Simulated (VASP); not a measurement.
# H8C5O6 in VASP: notebook

Runs on H8C5O6. Level: r2SCAN+D3(BJ). Tasks: single point.

Program: VASP 6.6.1. These are calculated values, not measurements. Logs are shortened: lines on timing, memory, paths and dates and some standing lists are left out, and cuts for length are marked.

### Step 1. The cell of the first run

The cell holds a disordered packing, 38 atoms: a = 7.455 Å, b = 7.455 Å, c = 7.455 Å, α = 90.00°, β = 90.00°, γ = 90.00°.

### Step 2. Single point, r2SCAN+D3(BJ)

POSCAR

```
H8C5O6
1.0
    7.4554390000      0.0000000000      0.0000000000
    0.0000000000      7.4554390000      0.0000000000
    0.0000000000      0.0000000000      7.4554390000
C H O
10 16 12
Direct
    0.4775765685      1.0189976782      0.8045483498
    0.3871727619      1.0504312165      0.6743735798
    0.7381663169      0.2787939670      0.1048945728
    0.6097761152      0.3059812484      0.1986872365
    0.8245338452      0.8176413590      0.4633354953
    0.4573191660      0.5826853128      0.7638516944
    0.0182345710      0.8698248464      0.9420939208
    0.1589002576      0.3948030065      0.2796247203
    0.9179763697      0.3599984106      0.6775327089
    0.3891145187      0.8190840724      0.2370680914
    0.3028899475      1.0820156926      0.5627643316
    0.5522826020      0.9900372683      0.9236858794
    0.4953079911      0.3251551934      0.2830177721
    0.8523363881      0.2508023323      0.0229129528
    0.7491667301      0.5759552305      0.4371984978
    0.7690538998      0.9544781848      0.4610115532
    0.4430430226      0.3539166573      0.8727429029
    0.3816494120      0.6689942305      0.6709578015
    0.0441803929      0.6354779385      1.0343990623
    0.0041699823      0.9401813316      0.8141070870
    0.0422960410      0.6140621406      0.3527148424
    0.1662849693      0.3046892712      0.1626010795
    0.7924862142      0.2532261928      0.4781871063
    0.9534577219      0.4937547217      0.7262627442
    0.5188037146      0.6688967081      0.0752652400
    0.2708968021      0.8136121049      0.3241844005
    0.7002848001      0.6991267102      0.4246949986
    0.9820701694      0.7828234680      0.4916642020
    0.3680084040      0.4336261040      0.7999141785
    0.6039281571      0.6196359736      0.8247562520
    0.0369665230      0.6945248979      0.9162401074
    0.0134282676      0.9414600068      1.0881185471
    0.0501584524      0.5330436384      0.2464812807
    0.2358992731      0.3714741451      0.4201170967
    0.8184448482      0.3717750239      0.5264901653
    0.9589467535      0.2199878192      0.7458863119
    0.4128296892      0.6636409307      0.1526647130
    0.4852091403      0.9481073655      0.2226239230
```

INCAR.step1

```
SYSTEM = H8C5O6
ALGO     = Normal         ! electronic algorithm
EDIFF    = 1E-4           ! SCF threshold, eV
ENCUT    = 520            ! plane-wave cutoff, eV
GGA      = PE             ! functional
ISMEAR   = -1             ! smearing method
LASPH    = .True.         ! aspherical terms in the spheres
LCHARG   = .False.        ! write CHGCAR
LREAL    = Auto         
LWAVE    = .True.         ! write WAVECAR
NBANDS   = 89             ! bands
NELM     = 80             ! most SCF steps
PREC     = Accurate       ! precision mode
SIGMA    = 0.05           ! smearing width, eV
```

INCAR.step2

```
SYSTEM = H8C5O6
ALGO     = Normal         ! electronic algorithm
EDIFF    = 1E-6           ! SCF threshold, eV
ENCUT    = 520            ! plane-wave cutoff, eV
ISIF     = 2              ! what is computed and relaxed
ISMEAR   = -1             ! smearing method
ISTART   = 1            
IVDW     = 12             ! dispersion correction
LASPH    = .True.         ! aspherical terms in the spheres
LCHARG   = .True.         ! write CHGCAR
LELF     = .True.         ! ELF
LMIXTAU  = .True.       
LREAL    = Auto         
LVHAR    = .True.       
LWAVE    = .False.        ! write WAVECAR
METAGGA  = R2SCAN         ! meta-GGA
NBANDS   = 89             ! bands
NELM     = 80             ! most SCF steps
PREC     = Accurate       ! precision mode
SIGMA    = 0.05           ! smearing width, eV
VDW_A1   = 0.49484001   
VDW_A2   = 5.73083694   
VDW_S6   = 1.0          
VDW_S8   = 0.78981345
```

KPOINTS

```
k-points
0
Gamma
  1 1 1
  0 0 0
```

Potentials or basis: VASP PAW PBE potentials, release 64 (C, H, O).

Run with:

```sh
$ cat potpaw_PBE.64/C/POTCAR potpaw_PBE.64/H/POTCAR potpaw_PBE.64/O/POTCAR > POTCAR
$ cp INCAR.step1 INCAR
$ mpirun -np 1 vasp_gam > vasp.out
$ cp INCAR.step2 INCAR
$ mpirun -np 1 vasp_gam > vasp.out
```

OUTCAR:

```text
SYSTEM = H8C5O6
   EDIFF = 1E-6
   ENCUT = 520
   ISIF = 2
   ISMEAR = -1
   ISTART = 1
   IVDW = 12
   LASPH = .True.
   LREAL = Auto
   METAGGA = R2SCAN
   NELM = 80
   PREC = Accurate
 IVDW          = 12

 ion  position               nearest neighbor table
   1  0.478  0.019  0.805-  12 1.07   2 1.20
   2  0.387  0.050  0.674-  11 1.07   1 1.20
   3  0.738  0.279  0.105-  14 1.07   4 1.20
   4  0.610  0.306  0.199-  13 1.07   3 1.20
   5  0.825  0.818  0.463-  16 1.10  28 1.22  27 1.31
   6  0.457  0.583  0.764-  18 1.10  30 1.22  29 1.32
   7  0.018  0.870  0.942-  20 1.09  32 1.21  31 1.33
   8  0.159  0.395  0.280-  22 1.10  34 1.21  33 1.33
   9  0.918  0.360  0.678-  24 1.09  36 1.20  35 1.35
  10  0.389  0.819  0.237-  26 1.10  38 1.20  37 1.33
  11  0.303  0.082  0.563-   2 1.07
  12  0.552  0.990  0.924-   1 1.07
  13  0.495  0.325  0.283-   4 1.07
  14  0.852  0.251  0.023-   3 1.07
  15  0.749  0.576  0.437-  27 0.99
  16  0.769  0.954  0.461-   5 1.10
[... 8 lines left out ...]
  25  0.519  0.669  0.075-  37 0.98
  26  0.271  0.814  0.324-  10 1.10
  27  0.700  0.699  0.425-  15 0.99   5 1.31
  28  0.982  0.783  0.492-   5 1.22
  29  0.368  0.434  0.800-  17 0.98   6 1.32
  30  0.604  0.620  0.825-   6 1.22
  31  0.037  0.695  0.916-  19 0.99   7 1.33
  32  0.013  0.941  0.088-   7 1.21
  33  0.050  0.533  0.246-  21 1.00   8 1.33
  34  0.236  0.371  0.420-   8 1.21
  35  0.818  0.372  0.526-  23 0.97   9 1.35
  36  0.959  0.220  0.746-   9 1.20
  37  0.413  0.664  0.153-  25 0.98  10 1.33
  38  0.485  0.948  0.223-  10 1.20

  LATTYP: Found a simple cubic cell.
 ALAT       =     7.4554390000

  Lattice vectors:

 A1 = (   7.4554390000,   0.0000000000,   0.0000000000)
 A2 = (   0.0000000000,   7.4554390000,   0.0000000000)
 A3 = (   0.0000000000,   0.0000000000,   7.4554390000)

Analysis of symmetry for initial positions (statically):
=====================================================================
 Subroutine PRICEL returns:
 Original cell was already a primitive cell.

 Routine SETGRP: Setting up the symmetry group for a
 simple cubic supercell.

 Subroutine GETGRP returns: Found  1 space group operations
 (whereof  1 operations were pure point group operations)
 out of a pool of 48 trial point group operations.

The static configuration has the point symmetry C_1 .

Analysis of symmetry for dynamics (positions and initial velocities):
[... 161 lines left out ...]
   EDIFFG = 0.1E-04   stopping-criterion for IOM
   NSW    =      0    number of steps for IOM
   IBRION =     -1    ionic relax: 0-MD 1-quasi-New 2-CG
   NFREE  =      0    steps in history (QN), initial steepest desc. (CG)
   ISIF   =      2    stress and relaxation
   ISYM   =      2    0-nonsym 1-usesym 2-fastsym
   POTIM  = 0.5000    time-step for ionic-motion
   TEBEG  =    0.0;   TEEND  =   0.0 temperature during run
   PSTRESS=    0.0 pullay stress
   NELECT =     128.0000    total number of electrons
   NUPDOWN=      -1.0000    fix difference up-down
   EMIN   =  10.00;   EMAX   =-10.00  energy-range for DOS
   EFERMI =   0.00;   METHOD = LEGACY
   ISMEAR =    -1;   SIGMA  =   0.05  broadening in eV -4-tet -1-fermi 0-gaus
   EFERMI_NEDOS =   21; number of points for ismear=-14 and -15
   IALGO  =     38    algorithm
   IMIX   =      4    mixing-type and parameters
     AMIX     =   0.40;   BMIX     =  1.00
     AMIX_MAG =   1.60;   BMIX_MAG =  1.00
  volume/ion in A,a.u.               =      10.91        73.59
  Fermi-wavevector in a.u.,A,eV,Ry     =   1.106636  2.091239 16.662293  1.224644
  Thomas-Fermi vector in A             =   2.243140
   LORBIT       =      0    0 simple, 1 ext, 2 COOP (PROOUT), +10 PAW based schemes
   METAGGA = R2SCAN    functional components
   LHFCALC =     F    Hartree Fock is set to
   AEXX    =    0.0000 exact exchange contribution
   IVDW    =    12    specifies the selected vdW correction
   LEPSILON=     F    determine dielectric tensor
   LRPA    =     F    only Hartree local field effects (RPA)
 non-spin polarized calculation
  energy-cutoff  :      520.00
  volume of cell :      414.40
 maximum number of plane-waves:      5538
 NGX is ok and might be reduce to    54

 number of electron     128.0000032 magnetization

 Free energy of the ion-electron system (eV)
  ---------------------------------------------------
  ext. energy  EPLUGINS =         0.00000000
  ---------------------------------------------------
  free energy    TOTEN  =      -246.73503560 eV

  energy without entropy =     -246.73503560  energy(sigma->0) =     -246.73503560

 E-fermi :  -1.2159     XC(G=0):  -8.0784

 val. band max:       -2.4436447748   @ k =   0.0000   0.0000   0.0000
 cond. band min:       2.6618029184   @ k =   0.0000   0.0000   0.0000
 fundamental gap:      5.1054476932
 Fermi energy:        -1.2159255491

 k-point     1 :       0.0000    0.0000    0.0000
  band No.  band energies     occupation
      1     -25.7704      2.00000
      2     -25.5573      2.00000
      3     -25.4381      2.00000
      4     -25.2669      2.00000
      5     -25.0933      2.00000
      6     -24.8692      2.00000
[... 68 lines left out ...]
     75       4.6862      0.00000
     76       5.3477      0.00000
 [bands above 76 left out]

------------------------ aborting loop because EDIFF is reached ----------------------------------------

 Edisp (eV)   -1.07004

 E8    (eV) :    -0.1852

  FORCE on cell =-STRESS in cart. coord.  units (eV):
  Direction    XX          YY          ZZ          XY          YZ          ZX
  --------------------------------------------------------------------------------------
  -------------------------------------------------------------------------------------
  Total       0.68302     3.17193     1.05472     0.48221    -0.96195     0.96251
  in kB       2.64073    12.26350     4.07781     1.86433    -3.71915     3.72130
  external pressure =        6.33 kB  Pullay stress =        0.00 kB

 VOLUME and BASIS-vectors are now :
 -----------------------------------------------------------------------------
  energy-cutoff  :      520.00
  volume of cell :      414.40
      direct lattice vectors                 reciprocal lattice vectors
     7.455439000  0.000000000  0.000000000     0.134130264  0.000000000  0.000000000
     0.000000000  7.455439000  0.000000000     0.000000000  0.134130264  0.000000000
     0.000000000  0.000000000  7.455439000     0.000000000  0.000000000  0.134130264

 POSITION                                       TOTAL-FORCE (eV/Angst)
 -----------------------------------------------------------------------------------
      3.56054      0.14164      5.99826        -0.009974      0.024636     -0.033570
      2.88654      0.37599      5.02775        -0.021510     -0.097659      0.060904
      5.50335      2.07853      0.78204         0.069320      0.049008      0.010921
      4.54615      2.28122      1.48130        -0.078964     -0.005920      0.000462
      6.14726      6.09588      3.45437        -0.376271      0.447244     -0.305899
      3.40952      4.34417      5.69485        -0.297806     -0.021736     -0.294692
[... 30 lines left out ...]
      3.07783      4.94773      1.13818        -0.071269     -0.195445     -0.109103
      3.61745      7.06856      1.65976         0.273671      0.436769     -0.104985
 -----------------------------------------------------------------------------------
    total drift:                                0.007408     -0.018842     -0.025595

  FREE ENERGIE OF THE ION-ELECTRON SYSTEM (eV)
  ---------------------------------------------------
  free  energy   TOTEN  =      -247.8050764907 eV

  energy  without entropy=     -247.8050764906  energy(sigma->0) =     -247.80507649
```

Wall time 2.7 min (1 thread of Intel Xeon Platinum 8488C (Sapphire Rapids), shared host); peak memory 0.47 GiB.

Results:

- Free energy: -247.8051 eV
- Pressure: 0.6 GPa
- Largest force: 0.660 eV/Å
- Band gap on the k mesh: 5.11 eV
- Dispersion energy per atom: -0.028 eV

Forces in eV/Å, atoms in the order of the input:
```
C   -0.010  0.025 -0.034
C   -0.022 -0.098  0.061
C    0.069  0.049  0.011
C   -0.079 -0.006  0.000
C   -0.376  0.447 -0.306
C   -0.298 -0.022 -0.295
C   -0.212  0.056 -0.465
C   -0.232 -0.084 -0.491
C    0.049  0.525 -0.029
C   -0.324 -0.215  0.330
H    0.140  0.071  0.061
H   -0.037  0.052 -0.082
H    0.065 -0.031 -0.018
H   -0.071 -0.034  0.006
H   -0.112  0.048  0.034
H    0.072 -0.164  0.100
H   -0.025 -0.079 -0.006
H    0.017 -0.001  0.142
H    0.017 -0.063  0.007
H    0.085  0.027  0.028
H   -0.061  0.165  0.102
H    0.056  0.013  0.059
H   -0.105 -0.037 -0.114
H   -0.030 -0.008 -0.009
H    0.109 -0.038 -0.039
H   -0.056  0.008 -0.023
O    0.015 -0.255  0.055
O    0.414 -0.127  0.121
O   -0.098 -0.050 -0.002
O    0.374  0.148  0.174
O    0.107 -0.220  0.111
O    0.055  0.160  0.366
O    0.046 -0.019 -0.090
O    0.194 -0.107  0.318
O   -0.030  0.029 -0.057
O    0.090 -0.410  0.188
O   -0.071 -0.195 -0.109
O    0.274  0.437 -0.105
```

Levels at points of the mesh, in eV from the valence-band top:
```
           k point  band 60  band 61  band 62  band 63  band 64  band 65  band 66  band 67  band 68  band 69
(0.00, 0.00, 0.00)    -0.52    -0.43    -0.26    -0.17     0.00     5.11     5.15     5.31     5.60     5.69
```

Caveat: the k points lie up to 0.84 Å⁻¹ apart; the PAW data sets were made with another functional, which shifts forces and pressure a little.

### Step 3. Single point, r2SCAN+D3(BJ)

POSCAR

```
H8C5O6
1.0
    7.4554390000      0.0000000000      0.0000000000
    0.0000000000      7.4554390000      0.0000000000
    0.0000000000      0.0000000000      7.4554390000
C H O
10 16 12
Direct
    0.4793279108      1.0164257262      0.8127086815
    0.3943966278      1.0546662645      0.6782967442
    0.7350070197      0.3033758307      0.0841667406
    0.6044714470      0.2963205788      0.1766361444
    0.8238549065      0.8099321851      0.4840090570
    0.4523677278      0.5812400853      0.7614172687
    0.0167528700      0.8880362377      0.9506750709
    0.1516208502      0.3971194721      0.2799432736
    0.9256329507      0.3563438719      0.6716438831
    0.3835454894      0.8105491843      0.2243462793
    0.3117053201      1.1108131929      0.5691817745
    0.5400352682      0.9733028464      0.9389118468
    0.4935457188      0.3041806123      0.2671740725
    0.8433306208      0.3134758396     -0.0103146173
    0.7715575166      0.5658821701      0.4203910729
    0.7660581758      0.9432442543      0.4977708221
    0.4567940265      0.3490740116      0.8476362022
    0.3558744160      0.6764055074      0.6997307603
    0.0284087899      0.6520474515      1.0327091403
    0.0109852686      0.9537064149      0.8203138675
    0.0543227568      0.6130960229      0.3823785561
    0.1622976192      0.3140525997      0.1590248408
    0.7975385487      0.2391810865      0.4825470371
    0.9458732075      0.4912252652      0.7267580085
    0.5517850793      0.6676736273      0.1147618537
    0.2369545241      0.8059887553      0.2678313108
    0.7074432505      0.6897246426      0.4210214851
    0.9869841333      0.7783445079      0.5052150517
    0.3763561073      0.4313226894      0.7865398671
    0.5929496573      0.6344898000      0.8189725649
    0.0282880726      0.7098844213      0.9172095701
    0.0047079723      0.9611238185      1.0936847582
    0.0405475788      0.5416045923      0.2619832313
    0.2434464288      0.3727614162      0.4149722102
    0.8233452115      0.3609311269      0.5270380456
    0.9650270091      0.2144608788      0.7416330547
    0.4297667783      0.6489490424      0.1679981554
    0.4762429147      0.9485289867      0.2203894365
```

INCAR.step1

```
SYSTEM = H8C5O6
PREC     = Accurate       ! precision mode
ENCUT    = 520            ! plane-wave cutoff, eV
ISMEAR   = -1             ! smearing method
SIGMA    = 0.05           ! smearing width, eV
LREAL    = Auto         
LASPH    = .TRUE.         ! aspherical terms in the spheres
NELM     = 80             ! most SCF steps
NBANDS   = 89             ! bands
GGA      = PE             ! functional
ALGO     = Normal         ! electronic algorithm
EDIFF    = 1E-4           ! SCF threshold, eV
LWAVE    = .TRUE.         ! write WAVECAR
LCHARG   = .FALSE.        ! write CHGCAR
```

INCAR.step2

```
SYSTEM = H8C5O6
PREC     = Accurate       ! precision mode
ENCUT    = 520            ! plane-wave cutoff, eV
EDIFF    = 1E-6           ! SCF threshold, eV
ISMEAR   = -1             ! smearing method
SIGMA    = 0.05           ! smearing width, eV
LREAL    = Auto         
LASPH    = .TRUE.         ! aspherical terms in the spheres
NELM     = 80             ! most SCF steps
ALGO     = Normal         ! electronic algorithm
ISIF     = 2              ! what is computed and relaxed
LWAVE    = .FALSE.        ! write WAVECAR
LCHARG   = .FALSE.        ! write CHGCAR
METAGGA  = R2SCAN         ! meta-GGA
LMIXTAU  = .TRUE.       
IVDW     = 12             ! dispersion correction
VDW_S6   = 1.0          
VDW_S8   = 0.78981345   
VDW_A1   = 0.49484001   
VDW_A2   = 5.73083694   
NBANDS   = 89             ! bands
ISTART   = 1
```

KPOINTS

```
regular mesh
0
G
  1 1 1
  0 0 0
```

Potentials or basis: VASP PAW PBE potentials, release 64 (C, H, O).

Run with:

```sh
$ cat potpaw_PBE.64/C/POTCAR potpaw_PBE.64/H/POTCAR potpaw_PBE.64/O/POTCAR > POTCAR
$ cp INCAR.step1 INCAR
$ mpirun -np 1 vasp_gam > vasp.out
$ cp INCAR.step2 INCAR
$ mpirun -np 1 vasp_gam > vasp.out
```

It took 2.7 min on 1 thread of Intel Xeon Platinum 8488C (Sapphire Rapids), shared host; peak memory 0.46 GiB.

It converged, with:

```
Free energy                : -246.8554 eV
Pressure                   : -0.7 GPa
Largest force              : 3.792 eV/Å
Band gap on the k mesh     : 4.69 eV
Dispersion energy per atom : -0.028 eV
```

Forces in eV/Å, atoms in the order of the input:
```
C   -0.503  0.021 -0.406
C   -0.013  0.292  0.339
C    0.920  0.233 -0.955
C   -0.719  0.258  0.816
C    1.155 -0.975 -1.049
C   -1.499  3.455 -0.436
C   -0.402 -0.355 -1.961
C    0.729  0.880  0.694
C   -0.270 -0.768  1.257
C   -1.377  1.750  0.578
H    0.801 -0.539  0.760
H   -0.201  0.358 -0.825
H   -0.016 -0.232 -0.050
H   -0.199 -0.303  0.402
H   -1.080  1.459  0.021
H   -0.203  0.003  0.268
H    0.198 -0.646  0.271
H    0.236 -0.137 -0.410
H    0.008 -0.714  0.817
H    0.168  0.315  0.051
H   -0.653 -0.100 -1.178
H   -0.335 -0.063 -0.035
H    0.100  0.446  0.098
H    0.354 -0.047 -0.176
H   -0.680 -0.794  0.227
H    1.314  0.377 -0.063
O    1.479 -0.843  0.610
O   -1.355  0.354  0.324
O   -0.982 -2.498  0.196
O    2.168 -0.146  0.469
O    0.130  0.549  0.375
O    0.123 -0.079  0.977
O    1.245 -0.843  1.113
O   -1.031  0.005 -1.014
O   -0.650 -0.012 -1.389
O    0.426  0.667 -0.042
O    1.526  0.658 -0.712
O   -0.916 -1.987  0.040
```

Stress tensor (GPa, compression positive):
```
-1.52  0.34 -0.52
 0.34 -0.20 -1.02
-0.52 -1.02 -0.26
```

Levels at points of the mesh, in eV from the valence-band top:
| k point | band 62 | band 63 | band 64 | band 65 | band 66 | band 67 |
| --- | --- | --- | --- | --- | --- | --- |
| (0.00, 0.00, 0.00) | -0.41 | -0.20 | 0.00 | 4.69 | 4.75 | 4.99 |

Caveat: the k points lie up to 0.84 Å⁻¹ apart; the atoms stand as in a frame of molecular dynamics; the PAW data sets were made with another functional, which shifts forces and pressure a little.

[end of part 1 of 3]
